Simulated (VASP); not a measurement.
Wanted: the native input for a VASP 6.6.1 run.

```
Task                   : single point
Functional             : PBEsol
Potentials or basis    : VASP PAW PBE potentials, release 64 (Zn, O)
Cutoff                 : 520 eV
k mesh                 : 5 × 4 × 1
Occupations            : gaussian, width 0.03 eV
Spin                   : no spin polarisation
Dipole correction      : yes
Further INCAR settings : ALGO = Normal; EDIFF = 1e-06; NBANDS = 106; NELMDL = -8
```

The structure of ZnO lies in POSCAR:

```
ZnO
1.0
    3.2330209411      0.0000000000      0.0000000000
    0.0000000000      5.2087559607      0.0000000000
    0.0000000000      0.0000000000     26.1328091429
Zn O
10 10
Direct
    0.5000000000     -0.0348310667      0.2818092137
    1.0000000000      0.5034774937      0.2992193376
    1.0000000000      0.0027558242      0.3776286020
    0.5000000000      0.5095876512      0.4093244547
    0.5000000000      0.0069823042      0.4831664865
    1.0000000000      0.5069821193      0.5168343404
    1.0000000000      0.0095871709      0.5906764012
    0.5000000000      0.5027551374      0.6223721854
    0.5000000000      0.0034761234      0.7007815684
    0.0000000000      0.4651679097      0.7181914371
    0.5000000000      0.6183340531      0.2678856689
    1.0000000000      0.1259831070      0.3045264531
    1.0000000000      0.6261243675      0.3740836084
    0.5000000000      0.1286677621      0.4115339636
    0.5000000000      0.6279219551      0.4815461178
    1.0000000000      0.1279218693      0.5184546280
    1.0000000000      0.6286673625      0.5884667522
    0.5000000000      0.1261236262      0.6259171729
    0.5000000000      0.6259821294      0.6954741706
    0.0000000000      0.1183331004      0.7321150744
```

The input as run:

INCAR

```
SYSTEM = ZnO
PREC     = Accurate       ! precision mode
ENCUT    = 520            ! plane-wave cutoff, eV
EDIFF    = 1E-6           ! SCF threshold, eV
ISMEAR   = 0              ! smearing method
SIGMA    = 0.03           ! smearing width, eV
LREAL    = .FALSE.        ! projectors in reciprocal space
LASPH    = .TRUE.         ! aspherical terms in the spheres
NELM     = 120            ! most SCF steps
ALGO     = Normal         ! electronic algorithm
ISIF     = 2              ! what is computed and relaxed
LWAVE    = .FALSE.        ! write WAVECAR
LCHARG   = .FALSE.        ! write CHGCAR
LDIPOL   = .TRUE.       
IDIPOL   = 3            
DIPOL    = 0.5 0.5 0.500
GGA      = PS             ! functional
NBANDS   = 106            ! bands
GGA_COMPAT= .FALSE.      
NELMDL   = -8
```

KPOINTS

```
regular mesh
0
G
  5 4 1
  0 0 0
```

Potentials or basis: VASP PAW PBE potentials, release 64 (Zn, O).

Command:

```console
$ cat potpaw_PBE.64/Zn/POTCAR potpaw_PBE.64/O/POTCAR > POTCAR
$ mpirun -np 1 vasp_std > vasp.out
```

Results of the run:

```
Largest force          : 0.090 eV/Å
Band gap on the k mesh : 0.80 eV
```

Caveat: the PAW data sets were made with another functional, which shifts forces and pressure a little.

It took 11 min on 1 thread of Intel(R) Xeon(R) 6975P-C (Granite Rapids) (shared host), peak memory 0.6 GiB.
